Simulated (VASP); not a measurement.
# Cu in VASP: notebook

Cu is run at these levels: PBE; tasks: single point.

Program: VASP 6.6.1. These are calculated values, not measurements. Logs are shortened: lines on timing, memory, paths and dates and some standing lists are left out, and cuts for length are marked.

## 1. The cell of the first run

The cell holds a disordered packing, 10 atoms: a = 4.417 Å, b = 5.220 Å, c = 5.671 Å, α = 103.55°, β = 104.08°, γ = 73.57°.

## 2. Single point, PBE

INCAR reads:

```
SYSTEM = Cu
PREC = Accurate ; ENCUT = 520
EDIFF = 1E-7 ; ISMEAR = 0
SIGMA = 0.1 ; LREAL = .FALSE.
LASPH = .TRUE. ; NELM = 60
ALGO = Normal ; ISIF = 2
LWAVE = .FALSE. ; LCHARG = .FALSE.
GGA = PE ; NBANDS = 66
ISYM = 0
```

KPOINTS reads:

```
Automatic mesh
0
G
  3 3 3
  0 0 0
```

POSCAR reads:

```
Cu
1.0
    4.3337648320      0.6541870295     -0.5461719215
    0.6541133318      5.1453458122     -0.5861811118
   -0.6038439685     -0.6332050877      5.6026366803
Cu
10
Direct
    0.9163088256      0.8094852582      0.2088499647
    0.5163056381      0.2094779023      0.4088543086
    0.3163144660      0.9094795533      1.0088412165
    0.3163017732      0.4094776301      0.0088618229
    0.1163125266      0.6094794659      0.6088526268
    0.9162938174      0.3094824411      0.2088580549
    0.7163068725      0.5094718710      0.8088529906
    0.1163103563      0.1094795736      0.6088484442
    0.5163033580      0.7094775418      0.4088505270
    0.7163221104      1.0094749936      0.8088445567
```

Potentials or basis: VASP PAW PBE potentials, release 64 (Cu).

On the command line:

```sh
$ cat potpaw_PBE.64/Cu/POTCAR > POTCAR
$ mpirun -np 1 vasp_std > vasp.out
```

OUTCAR:

```text
SYSTEM = Cu
   PREC = Accurate
   ENCUT = 520
   EDIFF = 1E-7
   ISMEAR = 0
   LREAL = .FALSE.
   LASPH = .TRUE.
   NELM = 60
   ISIF = 2
   GGA = PE
   ISYM = 0

 ion  position               nearest neighbor table
   1  0.916  0.809  0.209-   3 2.54   9 2.54   8 2.55   7 2.55   4 2.56   2 2.56   9 2.57   3 2.57
                            10 2.57   5 2.57   6 2.61   6 2.61
   2  0.516  0.209  0.409-   6 2.54   8 2.54   7 2.55   3 2.55   5 2.56   1 2.56   8 2.57   6 2.57
                            10 2.57   4 2.57   9 2.61   9 2.61
   3  0.316  0.909  0.009-  10 2.54   1 2.54   5 2.55   2 2.55   7 2.56   6 2.56  10 2.57   1 2.57
                             8 2.57   9 2.57   4 2.61   4 2.61
   4  0.316  0.409  0.009-   6 2.54   7 2.54   9 2.55   8 2.55   1 2.56  10 2.56   6 2.57   7 2.57
                             2 2.57   5 2.57   3 2.61   3 2.61
   5  0.116  0.609  0.609-   9 2.54   7 2.54   3 2.55   6 2.55  10 2.56   2 2.56   7 2.57   9 2.57
                             1 2.57   4 2.57   8 2.61   8 2.61
   6  0.916  0.309  0.209-   2 2.54   4 2.54   5 2.55  10 2.55   9 2.56   3 2.56   4 2.57   2 2.57
                             8 2.57   7 2.57   1 2.61   1 2.61
   7  0.716  0.509  0.809-   4 2.54   5 2.54   2 2.55   1 2.55   3 2.56   8 2.56   5 2.57   4 2.57
                             6 2.57   9 2.57  10 2.61  10 2.61
   8  0.116  0.109  0.609-  10 2.54   2 2.54   1 2.55   4 2.55   9 2.56   7 2.56   2 2.57  10 2.57
                             6 2.57   3 2.57   5 2.61   5 2.61
   9  0.516  0.709  0.409-   5 2.54   1 2.54   4 2.55  10 2.55   6 2.56   8 2.56   1 2.57   5 2.57
                             7 2.57   3 2.57   2 2.61   2 2.61
  10  0.716  0.009  0.809-   8 2.54   3 2.54   9 2.55   6 2.55   5 2.56   4 2.56   3 2.57   8 2.57
                             2 2.57   1 2.57   7 2.61   7 2.61

IMPORTANT INFORMATION: All symmetrisations will be switched off!
NOSYMM: (Re-)initialisation of all symmetry stuff for point group C_1.

----------------------------------------------------------------------------------------

                                     Primitive cell

  volume of cell :     119.6864

  direct lattice vectors                    reciprocal lattice vectors
     4.333764832  0.654187029 -0.546171922     0.237757362 -0.027662262  0.022498775
     0.654113332  5.145345812 -0.586181112    -0.027733581  0.200112133  0.019627413
    -0.603843968 -0.633205088  5.602636680     0.020276077  0.018240269  0.182734215

  length of vectors
     4.416761490  5.219775481  5.670547945     0.240416220  0.202975990  0.184758275

  position of ions in fractional coordinates (direct lattice)
     0.916308826  0.809485258  0.208849965
     0.516305638  0.209477902  0.408854309
     0.316314466  0.909479553  0.008841217
     0.316301773  0.409477630  0.008861823
     0.116312527  0.609479466  0.608852627
     0.916293817  0.309482441  0.208858055
     0.716306872  0.509471871  0.808852991
     0.116310356  0.109479574  0.608848444
     0.516303358  0.709477542  0.408850527
     0.716322110  0.009474994  0.808844557

  ion indices of the primitive-cell ions
   primitive index   ion index
                 1           1
                 2           2
                 3           3
                 4           4
                 5           5
                 6           6
                 7           7
                 8           8
                 9           9
                10          10

----------------------------------------------------------------------------------------

 KPOINTS: Automatic mesh

Automatic generation of k-mesh.
 Grid dimensions read from file:
 generate k-points for:    3    3    3

 Generating k-lattice:

  Cartesian coordinates                     Fractional coordinates (reciprocal lattice)
     0.079252454 -0.009220754  0.007499592     0.333333333  0.000000000  0.000000000
    -0.009244527  0.066704044  0.006542471     0.000000000  0.333333333  0.000000000
     0.006758692  0.006080090  0.060911405     0.000000000  0.000000000  0.333333333

  Length of vectors
     0.080138740  0.067658663  0.061586092

  Shift w.r.t. Gamma in fractional coordinates (k-lattice)
     0.000000000  0.000000000  0.000000000

 Subroutine IBZKPT returns following result:
 ===========================================

 Found     14 irreducible k-points:

 Following reciprocal coordinates:
            Coordinates               Weight
  0.000000  0.000000  0.000000      1.000000
  0.333333  0.000000 -0.000000      2.000000
 -0.000000  0.333333  0.000000      2.000000
  0.333333  0.333333 -0.000000      2.000000
 -0.333333  0.333333  0.000000      2.000000
  0.000000 -0.000000  0.333333      2.000000
  0.333333 -0.000000  0.333333      2.000000
 -0.333333 -0.000000  0.333333      2.000000
  0.000000  0.333333  0.333333      2.000000
  0.333333  0.333333  0.333333      2.000000
 -0.333333  0.333333  0.333333      2.000000
  0.000000 -0.333333  0.333333      2.000000
  0.333333 -0.333333  0.333333      2.000000
 -0.333333 -0.333333  0.333333      2.000000
   k-points           NKPTS =     14   k-points in BZ     NKDIM =     14   number of bands    NBANDS=     66
   number of dos      NEDOS =    301   number of ions     NIONS =     10
   total plane-waves  NPLWV =  60480
   dimension x,y,z NGX =    36 NGY =   40 NGZ =   42
   dimension x,y,z NGXF=    72 NGYF=   80 NGZF=   84
   ions per type =              10
   NGX,Y,Z   is equivalent  to a cutoff of  13.55, 12.74, 12.31 a.u.
   NGXF,Y,Z  is equivalent  to a cutoff of  27.10, 25.48, 24.63 a.u.
 SYSTEM =  Cu
   PREC   = accura    normal or accurate (medium, high low for compatibility)
   ISTART =      0    job   : 0-new  1-cont  2-samecut
   ICHARG =      2    charge: 1-file 2-atom 10-const
   ISPIN  =      1    spin polarized calculation?
   LNONCOLLINEAR =      F non collinear calculations
   LSORBIT =      F    spin-orbit coupling
   LASPH  =      T    aspherical Exc in radial PAW
   ENCUT  =  520.0 eV  38.22 Ry    6.18 a.u.   8.21  9.71 10.54*2*pi/ulx,y,z
   NELM   =     60;   NELMIN=  2; NELMDL= -5     # of ELM steps
   EDIFF  = 0.1E-06   stopping-criterion for ELM
   LREAL  =      F    real-space projection
   EDIFFG = 0.1E-05   stopping-criterion for IOM
   NSW    =      0    number of steps for IOM
   IBRION =     -1    ionic relax: 0-MD 1-quasi-New 2-CG
   NFREE  =      0    steps in history (QN), initial steepest desc. (CG)
   ISIF   =      2    stress and relaxation
   ISYM   =      0    0-nonsym 1-usesym 2-fastsym
   POTIM  = 0.5000    time-step for ionic-motion
   TEBEG  =    0.0;   TEEND  =   0.0 temperature during run
   PSTRESS=    0.0 pullay stress
   NELECT =     110.0000    total number of electrons
   NUPDOWN=      -1.0000    fix difference up-down
   EMIN   =  10.00;   EMAX   =-10.00  energy-range for DOS
   EFERMI =   0.00;   METHOD = LEGACY
   ISMEAR =     0;   SIGMA  =   0.10  broadening in eV -4-tet -1-fermi 0-gaus
   EFERMI_NEDOS =   21; number of points for ismear=-14 and -15
   IALGO  =     38    algorithm
   IMIX   =      4    mixing-type and parameters
     AMIX     =   0.40;   BMIX     =  1.00
     AMIX_MAG =   1.60;   BMIX_MAG =  1.00
  volume/ion in A,a.u.               =      11.97        80.77
  Fermi-wavevector in a.u.,A,eV,Ry     =   1.591686  3.007851 34.469878  2.533465
  Thomas-Fermi vector in A             =   2.690188
   LORBIT       =      0    0 simple, 1 ext, 2 COOP (PROOUT), +10 PAW based schemes
   GGA     = PE    functional components
   LHFCALC =     F    Hartree Fock is set to
   AEXX    =    0.0000 exact exchange contribution
   IVDW    =     0    specifies the selected vdW correction
   LEPSILON=     F    determine dielectric tensor
   LRPA    =     F    only Hartree local field effects (RPA)
 non-spin polarized calculation
 Gauss-broadening in eV      SIGMA  =   0.10
  energy-cutoff  :      520.00
  volume of cell :      119.69
 maximum number of plane-waves:      3235
 NGX is ok and might be reduce to    36

 number of electron     110.0000011 magnetization

 Free energy of the ion-electron system (eV)
  ---------------------------------------------------
  ext. energy  EPLUGINS =         0.00000000
  ---------------------------------------------------
  free energy    TOTEN  =       -37.19139327 eV

  energy without entropy =      -37.17423032  energy(sigma->0) =      -37.18281180

 E-fermi :   7.5133     XC(G=0): -12.6490

 val. band max:        7.5054225976   @ k =   0.3333  -0.0000   0.3333
 cond. band min:       7.6096573290   @ k =  -0.3333   0.3333   0.0000
 fundamental gap:      0.1042347314
 Fermi energy:         7.5133293337

 k-point     1 :       0.0000    0.0000    0.0000
  band No.  band energies     occupation
      1      -1.8288      2.00000
      2       2.4020      2.00000
      3       2.4020      2.00000
      4       2.6120      2.00000
      5       2.6924      2.00000
      6       2.6925      2.00000
[... 58 lines left out ...]
     65      14.0512      0.00000
     66      14.0514      0.00000

 k-point     2 :       0.3333    0.0000   -0.0000
  band No.  band energies     occupation
      1      -0.8307      2.00000
      2       1.6776      2.00000
      3       2.2915      2.00000
      4       2.4504      2.00000
      5       2.5518      2.00000
      6       2.7626      2.00000
[... 58 lines left out ...]
     65      15.2101      0.00000
     66      15.8250      0.00000

 k-point     3 :      -0.0000    0.3333    0.0000
  band No.  band energies     occupation
      1      -1.1137      2.00000
      2       0.8228      2.00000
      3       2.4940      2.00000
      4       2.8468      2.00000
      5       2.9986      2.00000
      6       3.0545      2.00000
[... 748 lines left out ...]
     65      15.2798      0.00000
     66      15.8078      0.00000

 k-point    14 :      -0.3333   -0.3333    0.3333
  band No.  band energies     occupation
      1      -0.4719      2.00000
      2       2.0986      2.00000
      3       2.4625      2.00000
      4       2.4984      2.00000
      5       2.7114      2.00000
      6       2.7505      2.00000
[... 58 lines left out ...]
     65      16.2304      0.00000
     66      16.2406      0.00000

------------------------ aborting loop because EDIFF is reached ----------------------------------------

  FORCE on cell =-STRESS in cart. coord.  units (eV):
  Direction    XX          YY          ZZ          XY          YZ          ZX
  --------------------------------------------------------------------------------------
  -------------------------------------------------------------------------------------
  Total        0.3432840      0.1916232      0.4452070     -0.0169961      0.0700773     -0.1189457
  in kB        4.5953569      2.5651564      5.9597447     -0.2275172      0.9380874     -1.5922620
  external PRESSURE =       4.3734193 kB  Pullay stress =       0.0000000 kB

 VOLUME and BASIS-vectors are now :
 -----------------------------------------------------------------------------
  energy-cutoff  :      520.00
  volume of cell :      119.69
      direct lattice vectors                 reciprocal lattice vectors
     4.333764832  0.654187029 -0.546171922     0.237757362 -0.027662262  0.022498775
     0.654113332  5.145345812 -0.586181112    -0.027733581  0.200112133  0.019627413
    -0.603843968 -0.633205088  5.602636680     0.020276077  0.018240269  0.182734215

 POSITION                                       TOTAL-FORCE (eV/Angst)
 -----------------------------------------------------------------------------------
      4.37445      4.63227      0.19514         0.000166     -0.000326     -0.000005
      2.12769      1.15671      1.88588        -0.000633     -0.000091      0.000628
      1.96040      4.88092     -0.65635         0.000464     -0.000306     -0.000163
      1.63327      2.30821     -0.36313         0.000687     -0.000306     -0.000869
      0.53509      2.82654      2.99039        -0.000392      0.000079     -0.000046
      4.04732      2.05957      0.48829         0.000583     -0.000204     -0.000253
      2.94914      2.57784      3.84184         0.000044      0.000437     -0.000171
      0.20802      0.25387      3.28346        -0.000149      0.000297      0.000068
      2.45473      3.72938      1.59277        -0.000380      0.000082      0.000734
      2.62215      0.00520      4.13487        -0.000388      0.000338      0.000075
 -----------------------------------------------------------------------------------
    total drift:                               -0.000458      0.007675      0.001207

  FREE ENERGIE OF THE ION-ELECTRON SYSTEM (eV)
  ---------------------------------------------------
  free  energy   TOTEN  =       -37.1913932741 eV

  energy  without entropy=      -37.1742303219  energy(sigma->0) =      -37.18281180
```

Run time: 90 s. Hardware: 1 thread of AMD EPYC 9R45 (Zen 5), shared host; peak memory 0.23 GiB.

Results:

```yaml
Free_energy: -37.1914 eV
Pressure: 0.4 GPa
Band_gap_on_the_k_mesh: zero (bands 55 and 56 overlap by 1.04 eV)
```

Stress tensor (GPa, compression positive):
```
 0.46 -0.02 -0.16
-0.02  0.26  0.09
-0.16  0.09  0.60
```

Levels at points of the mesh, in eV from the Fermi level:
```tsv
k point	band 51	band 52	band 53	band 54	band 55	band 56	band 57	band 58	band 59	band 60
(0.00, 0.00, 0.00)	-1.53	-1.18	-1.18	-0.43	-0.43	1.38	1.38	1.38	2.21	2.21
```

Caveat: the k points lie up to 0.50 Å⁻¹ apart, too coarse for converged energies and pressures of a metal.

## 3. Single point, PBE

INCAR reads:

```
  ALGO = Normal
  EDIFF = 1E-6
  ENCUT = 520
  GGA = PE
  ISIF = 2
  ISMEAR = 0
  ISYM = 0
  LASPH = T
  LCHARG = F
  LREAL = F
  LWAVE = F
  NBANDS = 66
  NELM = 60
  PREC = Accurate
  SIGMA = 0.1
```

KPOINTS reads:

```
k-points
0
Gamma
  3 3 3
```

POSCAR reads:

```
Cu
1.0
    4.3307884248     -0.5817822815     -0.6402571764
   -0.5681066232      5.6116534249      0.6158237914
   -0.6632371282      0.5996518492      5.1395760919
Cu
10
Direct
    0.2928738024      0.7850473628      0.4570649475
    0.8928803397     -0.0149516405      0.5570780555
    0.6928743545      0.5850360598      0.8570520814
    0.2928804615      0.7850390199      0.9570658568
    0.8928675719     -0.0149663968      1.0570589222
    0.6928851314      0.5850537145      0.3570724116
    0.0928883310      0.3850478307      0.7570672488
    0.4928651929      0.1850372568      0.6570621754
    0.0928772080      0.3850491894      0.2570601134
    0.4928781601      0.1850386458      0.1570719368
```

Potentials or basis: VASP PAW PBE potentials, release 64 (Cu).

On the command line:

```sh
$ cat potpaw_PBE.64/Cu/POTCAR > POTCAR
$ mpirun -np 1 vasp_std > vasp.out
```

It took 75 s on 1 thread of AMD EPYC 9R45 (Zen 5), shared host; peak memory 0.23 GiB.

The run converged. Its results:

```
Free energy            : -37.1917 eV
Pressure               : 0.8 GPa
Band gap on the k mesh : zero (bands 55 and 56 overlap by 1.04 eV)
```

Stress tensor (GPa, compression positive):
```
 0.78 -0.16  0.00
-0.16  0.95 -0.04
 0.00 -0.04  0.65
```

Levels at points of the mesh, in eV from the Fermi level:
| k point | band 52 | band 53 | band 54 | band 55 | band 56 | band 57 | band 58 | band 59 |
| --- | --- | --- | --- | --- | --- | --- | --- | --- |
| (0.00, 0.00, 0.00) | -1.18 | -1.18 | -0.43 | -0.43 | 1.39 | 1.39 | 1.40 | 2.22 |

Caveat: the k points lie up to 0.50 Å⁻¹ apart, too coarse for converged energies and pressures of a metal.

The gap in the log of VASP goes by the Fermi energy; the results here count the filled bands.